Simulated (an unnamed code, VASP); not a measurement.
TiTe2: VASP beside the unnamed code

```
CELL_PARAMETERS angstrom
3.77700 0.00000 0.00000
-1.88850 3.27098 0.00000
0.00000 0.00000 6.49800
ATOMIC_POSITIONS crystal
Te 0.33333 0.66667 0.73720
Te 0.66667 0.33333 0.26280
Ti 0.00000 0.00000 0.00000
```

Alike in both runs: functional LDA; k mesh 6 × 6 × 3; occupations fermi-dirac, width 0.05 eV; non-collinear spin, spin-orbit coupling.

|  | VASP | unnamed code |
| --- | --- | --- |
| version | VASP 6.6.1 | unnamed code |
| potentials or method | VASP PAW LDA potentials, release 64 (Te, Ti_sv) | unnamed-code PAW |
| plane-wave cutoff (eV) | 520 | 420 |
| valence electrons in the cell | 24 | 44 |
| task | single point | band structure |

```csv
,VASP,unnamed code,unnamed code less VASP
pressure (GPa),-4.0,-4.1,-0.11
"traceless stress, the component that is largest in VASP (GPa)",-0.09,-0.10,-0.011
rms of the force components (eV/Å),0.151,0.167,+0.0160
```

LDA's correlation is that of Perdew and Zunger in VASP and of Perdew and Wang (1992) in the unnamed code. Atom by atom the forces differ by 0.016 eV/Å (rms over components). VASP's potentials hold 24 valence electrons a cell and the unnamed code's 44, so a difference there can come from the potentials and not from the codes.

How long it took:

- unnamed code: 37 s of wall time on 2 threads of an AMD EPYC 9R14 (Zen 4), started by `dft run input.yaml --threads 2 --pin off --max-ram 5632MiB --backend cpu --events-out ev --progress --plain --runs-dir out`.

Each time is that of a single run on a shared host, so it is rough. A time includes anything else that the run computed. The unnamed code was a development build.
